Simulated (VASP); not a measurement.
# ZrSi10N16 (a cell with a defect) in VASP: a series of runs, part 2 of 2

VASP 6.6.1. The steps go on from the part before.

## (3) Single point, PBE

Input file INCAR:

```
SYSTEM = ZrSi10N16
  PREC = Accurate
  ENCUT = 520
  EDIFF = 1E-6
  ISMEAR = -1
  SIGMA = 0.01
  LREAL = .FALSE.
  LASPH = .TRUE.
  NELM = 120
  ALGO = Normal
  ISIF = 2
  LWAVE = .FALSE.
  LCHARG = .FALSE.
  GGA = PE
  NELECT = 136.0
  NBANDS = 85
  GGA_COMPAT = .FALSE.
```

Input file KPOINTS:

```
regular mesh
0
G
  1 1 1
  0 0 0
```

Input file POSCAR:

```
ZrSi10N16
1.0
    7.6633883300      0.0000000000      0.0000000000
   -3.8316941700      6.6366889800      0.0000000000
    0.0000000000      0.0000000000      5.8522780000
Si Zr N
10 1 16
Direct
    0.2312833532      0.8159295507      0.3851335596
    0.8391204535      0.6073464058      0.1246387622
    0.1736749057      0.3992897940      0.3824723848
    0.5931361935      0.7734039153      0.3758559599
    0.7848578408      0.1856684021      0.1246260386
    0.2312744686      0.8159328142      0.8641416099
    0.8169319304      0.5897106969      0.6246363210
    0.1736755710      0.3993119467      0.8667219987
    0.5931407774      0.7734071816      0.8733943566
    0.7578987141      0.1902797201      0.6246250331
    0.3986797964      0.2300749247      0.1245683241
    0.3355582604      0.6579526788      0.3699056702
    0.7105478727      0.3558675000      0.1246614870
    0.9665983670      0.6865274397      0.3789174835
    0.2884938752      0.9245718022      0.1246341255
    0.6724647787      0.7066869340      0.1246232176
    0.3003460715      0.2806374627      0.3971086648
    0.0395042666      0.3374756440      0.1246030271
    0.7095540963      0.0380744151      0.3725293607
    0.3355575806      0.6579619508      0.8793485518
    0.6692090279      0.3451573791      0.6246955461
    0.9665937490      0.6865247795      0.8703563201
    0.3142918889      0.9364441390      0.6246390793
    0.6782556462      0.7203969638      0.6246256930
    0.3003893422      0.2807144246      0.8520292501
    0.0216334595      0.3484625626      0.6245899459
    0.7095661008      0.0380770975      0.8767177668
```

Potentials or basis: VASP PAW PBE potentials, release 64 (Si, Zr_sv, N).

Run with:

```bash
cat potpaw_PBE.64/Si/POTCAR potpaw_PBE.64/Zr_sv/POTCAR potpaw_PBE.64/N/POTCAR > POTCAR
mpirun -np 1 vasp_gam > vasp.out
```

OUTCAR:

```text
SYSTEM = ZrSi10N16
   PREC = Accurate
   ENCUT = 520
   EDIFF = 1E-6
   ISMEAR = -1
   LREAL = .FALSE.
   LASPH = .TRUE.
   NELM = 120
   ISIF = 2
   GGA = PE
   NELECT = 136.0

 ion  position               nearest neighbor table
   1  0.231  0.816  0.385-  23 1.62  15 1.69  12 1.75  14 1.76   6 2.80   4 2.95   3 3.00   2 3.02
                             6 3.05   7 3.09  11 3.16
   2  0.839  0.607  0.125-  13 1.67  14 1.72  22 1.72  16 1.78   7 2.93   7 2.93   6 3.02   1 3.02
                             5 3.04   4 3.12   9 3.12  11 3.16
   3  0.174  0.399  0.382-  17 1.63  12 1.74  26 1.75  18 1.75   8 2.83   5 2.99   1 3.00   8 3.02
[... 342 lines left out ...]
  in kB      362.9548021    281.3929632    401.0521251    -20.3486068      0.0168636      0.0015396
  external PRESSURE =     348.4666301 kB  Pullay stress =       0.0000000 kB

 VOLUME and BASIS-vectors are now :
 -----------------------------------------------------------------------------
  energy-cutoff  :      520.00
  volume of cell :      297.64
      direct lattice vectors                 reciprocal lattice vectors
     7.663388330  0.000000000  0.000000000     0.130490582  0.075338772  0.000000000
    -3.831694170  6.636688980  0.000000000     0.000000000  0.150677545  0.000000000
     0.000000000  0.000000000  5.852278000     0.000000000  0.000000000  0.170873632

 POSITION                                       TOTAL-FORCE (eV/Angst)
 -----------------------------------------------------------------------------------
     -1.35398      5.41507      2.25391        -0.005973      0.017214     -0.013289
      4.10334      4.03077      0.72942        -0.009054      0.004730     -0.000217
     -0.19902      2.64996      2.23833        -0.025273      0.027860     -0.012151
      1.58199      5.13284      2.19961         0.009445      0.008034     -0.003130
      5.30325      1.23222      0.72935        -0.009312     -0.018070     -0.000139
     -1.35406      5.41509      5.05720        -0.004443      0.015644      0.013020
[... 19 lines left out ...]
     -1.16942      2.31264      3.65527         0.017181      0.002039      0.001012
      5.29178      0.25271      5.13080         0.004246      0.000066      0.004781
 -----------------------------------------------------------------------------------
    total drift:                                0.000450     -0.000157     -0.000147

  FREE ENERGIE OF THE ION-ELECTRON SYSTEM (eV)
  ---------------------------------------------------
  free  energy   TOTEN  =      -185.3111133145 eV

  energy  without entropy=     -185.3111133145  energy(sigma->0) =     -185.31111331
```

OSZICAR:

```text
N       E                     dE             d eps       ncg     rms          rms(c)
DAV:   1     0.136704419960E+04    0.13670E+04   -0.77905E+04   170   0.158E+03
DAV:   2    -0.826101092552E+02   -0.14497E+04   -0.13866E+04   231   0.395E+02
DAV:   3    -0.224047829407E+03   -0.14144E+03   -0.13997E+03   204   0.127E+02
DAV:   4    -0.229873388549E+03   -0.58256E+01   -0.58120E+01   260   0.230E+01
DAV:   5    -0.230026666845E+03   -0.15328E+00   -0.15323E+00   244   0.345E+00    0.552E+01
DAV:   6    -0.185701338037E+03    0.44325E+02   -0.18442E+02   188   0.419E+01    0.218E+01
DAV:   7    -0.185544904314E+03    0.15643E+00   -0.12557E+01   212   0.123E+01    0.138E+01
DAV:   8    -0.185311479959E+03    0.23342E+00   -0.98386E-01   204   0.389E+00    0.538E+00
DAV:   9    -0.185303300896E+03    0.81791E-02   -0.23014E-01   220   0.204E+00    0.909E-01
DAV:  10    -0.185307686358E+03   -0.43855E-02   -0.44139E-02   204   0.865E-01    0.543E-01
DAV:  11    -0.185309877527E+03   -0.21912E-02   -0.98525E-03   196   0.395E-01    0.229E-01
DAV:  12    -0.185310766407E+03   -0.88888E-03   -0.17245E-03   188   0.174E-01    0.861E-02
DAV:  13    -0.185311010644E+03   -0.24424E-03   -0.47077E-04   220   0.815E-02    0.358E-02
DAV:  14    -0.185311077489E+03   -0.66846E-04   -0.76118E-05   188   0.344E-02    0.144E-02
DAV:  15    -0.185311106205E+03   -0.28715E-04   -0.33842E-05   188   0.196E-02    0.801E-03
DAV:  16    -0.185311111867E+03   -0.56626E-05   -0.70339E-06   204   0.965E-03    0.407E-03
DAV:  17    -0.185311113134E+03   -0.12666E-05   -0.25019E-06   140   0.576E-03    0.253E-03
DAV:  18    -0.185311113314E+03   -0.18055E-06   -0.46788E-07   140   0.312E-03
   1 F= -.18531111E+03 E0= -.18531111E+03  d E =0.000000E+00
```

Wall time 64 s (1 thread of Intel Xeon 8481C, shared host); peak memory 0.39 GiB.

Results:

```yaml
Free_energy: -185.3111 eV
Largest_force: 0.093 eV/Å
```

Forces on the atoms (eV/Å):
```
Si  -0.006  0.017 -0.013
Si  -0.009  0.005  0.000
Si  -0.025  0.028 -0.012
Si   0.009  0.008 -0.003
Si  -0.009 -0.018  0.000
Si  -0.004  0.016  0.013
Si  -0.004  0.029  0.000
Si  -0.027  0.028  0.013
Si   0.008  0.007  0.003
Si   0.014 -0.036  0.000
Zr   0.081 -0.045 -0.001
N   -0.021 -0.022 -0.005
N    0.014  0.001  0.001
N    0.001  0.003 -0.002
N    0.004 -0.030  0.000
N    0.010  0.003  0.001
N   -0.014  0.003  0.046
N    0.001  0.023 -0.001
N    0.004  0.000 -0.005
N   -0.021 -0.020  0.005
N   -0.018  0.002 -0.001
N    0.002  0.004  0.002
N    0.002 -0.008 -0.001
N    0.002 -0.002 -0.001
N   -0.014  0.001 -0.044
N    0.017  0.002  0.001
N    0.004  0.000  0.005
```

Caveat: the k points lie up to 1.07 Å⁻¹ apart, too coarse for converged energies, forces and pressures; the cell carries a net charge on a neutralising background, which shifts energy and pressure; the cell is charged against a uniform background, so pressure and absolute levels hang on convention.
